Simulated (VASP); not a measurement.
Set up this calculation in VASP 6.6.1, as the native input.

```yaml
Task: single point
Functional: PBE
Potentials_or_basis: VASP PAW PBE potentials, release 64 (Ir)
Cutoff: 500 eV
k_mesh: 9 × 9 × 18
Occupations: tetrahedron
Spin: no spin polarisation
Dipole_correction: no
Further_INCAR_settings: ALGO = Normal; EDIFF = 1e-06; NBANDS = 16
```

The structure of Ir lies in POSCAR:

```
Ir
1.0
    3.8679403904      0.0000000000      0.0000000000
    0.0000000000      3.8679403904      0.0000000000
   -1.9339701952      0.0000000000      1.9360589860
Ir
2
Direct
    0.0000000000      0.0000000000      0.0000000000
    0.5000000000      0.5000000000      0.0000000000
```

The input as run:

INCAR

```
PREC     = Accurate       # precision mode
ENCUT    = 500            # plane-wave cutoff, eV
EDIFF    = 1E-6           # SCF threshold, eV
ISMEAR   = -4             # smearing method
SIGMA    = 0.1            # smearing width, eV
LREAL    = F              # projectors in reciprocal space
LASPH    = T              # aspherical terms in the spheres
NELM     = 120            # most SCF steps
ALGO     = Normal         # electronic algorithm
ISIF     = 2              # what is computed and relaxed
LWAVE    = F              # write WAVECAR
LCHARG   = F              # write CHGCAR
GGA      = PE             # functional
NBANDS   = 16             # bands
GGA_COMPAT= F
```

KPOINTS

```
regular mesh
0
Gamma
  9 9 18
```

Potentials or basis: VASP PAW PBE potentials, release 64 (Ir).

The run is started by

```sh
$ cat potpaw_PBE.64/Ir/POTCAR > POTCAR
$ mpirun -np 1 vasp_std > vasp.out
```

Results of the run:

The pressure is 1.7 GPa and the band gap on the k mesh is zero (bands 9 and 10 overlap by 2.80 eV).

Caveat: spin-orbit coupling is left out, which moves the levels of the heavy elements; tetrahedron occupations give inexact forces and stress in metals.

Run time: 2.5 min on 1 thread of Intel Xeon 8481C, with other jobs on the host, peak memory 0.23 GiB.
